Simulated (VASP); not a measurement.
# BN: single point with PBE+D3(BJ)

Crystal: BN.

```
B N
1.0
     2.48424    0.00000    0.00000
    -1.24212    2.15142    0.00000
     0.00000    0.00000    5.56681
B N
2 2
Direct
  0.33333 0.66667 0.25000
  0.66667 0.33333 0.75000
  0.33333 0.66667 0.75000
  0.66667 0.33333 0.25000
```

| Item | Value |
| --- | --- |
| Program | VASP 6.6.1 |
| Task | single point |
| Functional | PBE |
| Dispersion | D3(BJ) |
| Potentials or basis | VASP PAW PBE potentials, release 64 (B, N) |
| Cutoff | 600 eV |
| k mesh | 12 × 12 × 4 |
| Occupations | gaussian, width 0.02 eV |
| Spin | no spin polarisation |
| Dipole correction | no |
| Further INCAR settings | ALGO = Normal; EDIFF = 1e-06; NBANDS = 16 |

The pressure is 12.2 GPa, the band gap on the k mesh is 4.02 eV (least direct gap 4.34 eV) and the dispersion energy per atom is -0.176 eV.

Levels at points of the mesh, in eV from the valence-band top:
```csv
k point,band 4,band 5,band 6,band 7,band 8,band 9,band 10,band 11,band 12,band 13
"(0.00, 0.00, 0.00)",-2.93,-1.53,-1.53,-1.35,-1.35,6.75,11.39,11.39,11.84,11.84
"(0.50, 0.00, 0.00)",-9.03,-4.45,-4.17,-2.45,-0.24,4.10,6.69,9.70,9.95,13.83
"(0.00, 0.00, 0.50)",-5.53,-1.44,-1.44,-1.44,-1.44,10.01,10.01,11.60,11.60,11.60
"(0.50, 0.00, 0.50)",-9.20,-4.31,-4.31,-1.13,-1.13,4.60,4.60,10.11,10.11,14.83
```

It used 28 s of CPU time on 1 thread of Intel(R) Xeon(R) Processor (Emerald Rapids) (shared host).

Caveat: the cell stands under pressure. As with any semilocal functional, this PBE gap is likely too small.
